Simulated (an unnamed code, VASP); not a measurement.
## One calculation of ZrN, two programs

```
Zr N
1.0
     0.00000    2.26892    2.26892
     2.26892    0.00000    2.26892
     2.26892    2.26892    0.00000
Zr N
1 1
Direct
  0.50000 0.50000 0.50000
  0.00000 0.00000 0.00000
```

Alike in both runs: task single point; functional PBE; k mesh 10 × 10 × 10; occupations fermi-dirac, width 0.05 eV; no spin polarisation.

|  | VASP | unnamed code |
| --- | --- | --- |
| version | VASP 6.6.1 | unnamed code |
| potentials or method | VASP PAW PBE potentials, release 64 (Zr_sv, N) | unnamed-code PAW soft_1 |
| plane-wave cutoff (eV) | 600 | 420 |
| valence electrons in the cell | 17 | 17 |

|  | VASP | unnamed code | unnamed code less VASP |
| --- | --- | --- | --- |
| gap on the k mesh at the Fermi level (eV) | none | none | - |
| pressure (GPa) | 10.3 | 10.2 | -0.10 |

A gap of «none» marks a metal or a gap that the smearing closes.

Cost of the runs:

- unnamed code: 0.71 s of wall time on 1 thread of an Intel Xeon at 2.3 GHz, started by `dft run input.yaml --threads 1 --pin off --max-ram 3584MiB --backend cpu --events-out ev --progress --plain --runs-dir out`.

Each time is that of a single run on a host shared with other jobs, which can slow it. A time includes anything else that the run computed. The unnamed code was a development build.
